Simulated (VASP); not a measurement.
The system is Si4Ru.

```
Si Ru
1.0
     2.87825    0.00000    0.00000
    -1.43913    2.49264    0.00000
     0.00000    0.00000    9.25497
Si Ru
4 1
Direct
  0.33333 0.66667 0.86586
  0.33333 0.66667 0.37680
  0.66667 0.33333 0.13414
  0.66667 0.33333 0.62320
  0.00000 0.00000 0.00000
```

The cell was generated, and may not be a known phase.

```yaml
Program: VASP 6.6.1
Task: relaxation of cell and atoms
Functional: PBE
Potentials_or_basis: VASP PAW PBE potentials, release 64 (Si, Ru_pv)
Cutoff: 500 eV
k_mesh: 6 × 6 × 2
Occupations: gaussian, width 0.2 eV
Spin: no spin polarisation
```

At the start: pressure 63.8 GPa; volume 13.28 Å³/atom.

Task: How do energy, volume and symmetry change on relaxing?

Result: Over 19 steps the energy falls by 1321.2 meV/atom and the volume is 14.24 Å³/atom (+7.2 %); space group P-3m1 (No. 164, to 0.1 Å) before and after.

The path:
| step | energy change (eV) | largest force (eV/Å) | pressure (GPa) | volume (Å³) |
| --- | --- | --- | --- | --- |
| 1 | 0.0000 | 12.5580 | 63.77 | 66.40 |
| 2 | 1.0108 | 1.0329 | -20.54 | 131.21 |
| 3 | -5.3899 | 0.4214 | -13.45 | 87.76 |
| 4 | -5.5595 | 1.0192 | -9.88 | 84.86 |
| 5 | -5.6134 | 1.7846 | -5.15 | 81.88 |
| 6 | -5.6146 | 1.6906 | -5.75 | 82.21 |
| 7 | -6.0518 | 1.2718 | -3.63 | 77.35 |
| 8 | -6.3211 | 0.8723 | 2.61 | 70.39 |
| 9 | -6.4303 | 0.6025 | -1.05 | 71.26 |
| 10 | -6.4553 | 0.5653 | -3.23 | 71.88 |
| 11 | -6.5499 | 0.3166 | -0.52 | 70.53 |
| 12 | -6.5288 | 0.8921 | 4.66 | 68.89 |
| 13 | -6.5730 | 0.2434 | 1.04 | 69.96 |
| 14 | -6.5746 | 0.2348 | 1.69 | 69.75 |
| 15 | -6.5898 | 0.4272 | 1.23 | 70.43 |
| 16 | -6.5899 | 0.4142 | 1.26 | 70.38 |
| 17 | -6.6009 | 0.2188 | -0.50 | 71.24 |
| 18 | -6.6016 | 0.1646 | -1.02 | 71.50 |
| 19 | -6.6058 | 0.0428 | -0.11 | 71.19 |

Final structure:
```
CELL_PARAMETERS angstrom
2.97729 0.00000 0.00000
-1.48865 2.57841 0.00000
0.00000 0.00000 9.27372
ATOMIC_POSITIONS crystal
Si 0.33333 0.66667 0.80948
Si 0.33333 0.66667 0.39924
Si 0.66667 0.33333 0.19052
Si 0.66667 0.33333 0.60076
Ru 0.00000 0.00000 0.00000
```

Caveat: the k points lie up to 0.41 Å⁻¹ apart in the final cell, too coarse for converged energies and pressures of a metal; the relaxation stopped at a loose force limit of 0.08 eV/Å, so its end isn't a converged minimum.

The PBE cell relaxation behind this (5 atoms in its input) needed 5.2 min of wall time on one MPI rank of Intel Xeon 8481C. The command was `mpirun -np 1 vasp_std > vasp.out`. The host was shared with other jobs.
